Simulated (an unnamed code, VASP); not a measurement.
**Pb: VASP beside the unnamed code**

The input INCAR:

```
ALGO = Fast
EDIFF = 1E-6
ENCUT = 520
ISIF = 2
ISMEAR = 0
LASPH = True
LCHARG = False
LREAL = False
LWAVE = False
NBANDS = 13
NELM = 80
PREC = Accurate
SIGMA = 0.15
```

Contents of KPOINTS:

```
k-points
0
Gamma
  18 18 18
```

POSCAR

```
Pb
1.0
   -1.9301680775      1.9301680775      2.0786425450
    1.9301680775     -1.9301680775      2.0786425450
    1.9301680775      1.9301680775     -2.0786425450
Pb
1
Direct
    0.0000000000      0.0000000000      0.0000000000
```

Input for the unnamed code:

```yaml
crystal:
  lattice:
    - [-1.9301680775, 1.9301680775, 2.078642545]
    - [1.9301680775, -1.9301680775, 2.078642545]
    - [1.9301680775, 1.9301680775, -2.078642545]
  atoms:
    - { symbol: Pb, position: [0.0, 0.0, 0.0] }
basis:
  ecutwfc: 420
kpoints:
  mp_grid: { grid: [18, 18, 18] }
hamiltonian:
  xc: lda
scf:
  occupations: { method: gaussian, width: 0.15 }
output:
  forces: true
  stress: true
  eigenvalues: true
```

Change from the starting cell: strain -0.025 along x and y, +0.050 along z, atoms carried along.

Alike in both runs: task single point; functional LDA; k mesh 18 × 18 × 18; occupations gaussian, width 0.15 eV; no spin polarisation.

```csv
,VASP,unnamed code
version,VASP 6.6.1,unnamed code
potentials or method,"VASP PAW LDA potentials, release 64 (Pb_d)","scalar-relativistic, plane waves, PAW"
plane-wave cutoff (eV),520,420
valence electrons in the cell,14,14
```

The unnamed code gave:

| Property | Result |
| --- | --- |
| gap on the k mesh at the Fermi level (eV) | none |
| pressure (GPa) | -2.9 |
| traceless stress, the component that is largest in VASP (GPa) | 0.78 |

**Question.** Which values does VASP return?

**Answer.** gap on the k mesh at the Fermi level (eV): none; pressure (GPa): -2.9; traceless stress, the component that is largest in VASP (GPa): 0.76.

LDA's correlation is that of Perdew and Zunger in VASP and of Perdew and Wang (1992) in the unnamed code. A gap of «none» marks a metal or a gap that the smearing closes.

Spin-orbit coupling is off throughout.
